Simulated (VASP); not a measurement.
## SbPt: single point with r2SCAN+rVV10

The system is SbPt.

```
Sb Pt
1.0
     4.07959    0.00000    0.00000
    -2.03979    3.53302    0.00000
     0.00000    0.00000    5.50155
Sb Pt
2 2
Cartesian
  0.0000 2.3553 1.3754
  2.0398 1.1777 4.1262
  0.0000 0.0000 0.0000
  0.0000 0.0000 2.7508
```

```yaml
Program: VASP 6.6.1
Task: single point
Functional: r2SCAN
Dispersion: rVV10
Potentials_or_basis: VASP PAW PBE potentials, release 64 (Sb, Pt)
Cutoff: 520 eV
k_mesh: 6 × 6 × 4
Occupations: gaussian, width 0.05 eV
Spin: no spin polarisation
Dipole_correction: no
Further_INCAR_settings: ALGO = Normal; EDIFF = 1e-07; NBANDS = 23
```

The pressure is 7.2 GPa and the band gap on the k mesh is zero (bands 15 and 16 overlap by 4.52 eV).

Stress tensor (GPa, compression positive):
```
7.18 0.00 0.00
0.00 7.18 0.00
0.00 0.00 7.34
```

Levels at points of the mesh, in eV from the Fermi level:
| k point | band 13 | band 14 | band 15 | band 16 | band 17 | band 18 |
| --- | --- | --- | --- | --- | --- | --- |
| (0.00, 0.00, 0.00) | -0.22 | -0.22 | 0.51 | 2.31 | 2.64 | 3.85 |
| (0.50, 0.00, 0.00) | -3.11 | -2.81 | -2.59 | -0.52 | 1.77 | 4.49 |
| (0.00, 0.00, 0.50) | -1.27 | -1.27 | 2.42 | 2.42 | 2.42 | 2.42 |
| (0.50, 0.00, 0.50) | -3.53 | -3.53 | 0.23 | 0.23 | 1.93 | 1.93 |

It took 4.9 min on 1 thread of Oxide Virtual Turin-like Processor, on a shared host, peak memory 0.32 GiB.

Caveat: the cell stands under pressure; the PAW data sets were made with another functional, which shifts forces and pressure a little; spin-orbit coupling is left out, which moves the levels of the heavy elements.
